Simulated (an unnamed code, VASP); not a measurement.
## One calculation of Al2B3N5, two programs

```xyz
10
Lattice="-1.5524 1.5524 10.9772 1.5524 -1.5524 10.9772 1.5524 1.5524 -10.9772" Properties=species:S:1:pos:R:3 pbc="T T T"
Al    0.0000    0.0000   13.1726
Al    0.0000    0.0000    8.7817
B     0.0000    0.0000    4.3909
B     0.0000    0.0000   17.5635
B     0.0000    0.0000    0.0000
N     0.0000    0.0000   15.3680
N     0.0000    0.0000    6.5863
N     0.0000    0.0000   19.7589
N     0.0000    0.0000   10.9772
N     0.0000    0.0000    2.1954
```

Alike in both runs: task single point; functional PBE; k mesh 8 × 8 × 8; occupations gaussian, width 0.1 eV; collinear spin.

```csv
,VASP,unnamed code
version,VASP 6.6.1,unnamed code
potentials or method,"VASP PAW PBE potentials, release 64 (Al, B, N)","scalar-relativistic, plane waves, PAW"
plane-wave cutoff (eV),520,420
valence electrons in the cell,40,40
```

```csv
,VASP,unnamed code,unnamed code less VASP
gap on the k mesh at the Fermi level (eV),none,none,-
rms of the force components (eV/Å),0.287,0.288,+0.0004
net moment per atom (μB),0.00,0.00,0.000
```

Atom by atom the forces differ by 0.001 eV/Å (rms over components). A gap of «none» marks a metal or a gap that the smearing closes. The unnamed code's warnings: seeded moment not kept.

Run times:

- unnamed code: 19 s of wall time on 1 thread of an AMD EPYC 9R45 (Zen 5), started by `dft run input.yaml --threads 1 --pin off --max-ram 2560MiB --backend cpu --events-out ev --progress --plain --runs-dir out`.

Each run was timed once on a host shared with other jobs, which can slow it. A time includes anything else that the run computed. The unnamed code was a development build. These times show the scale of the cost.
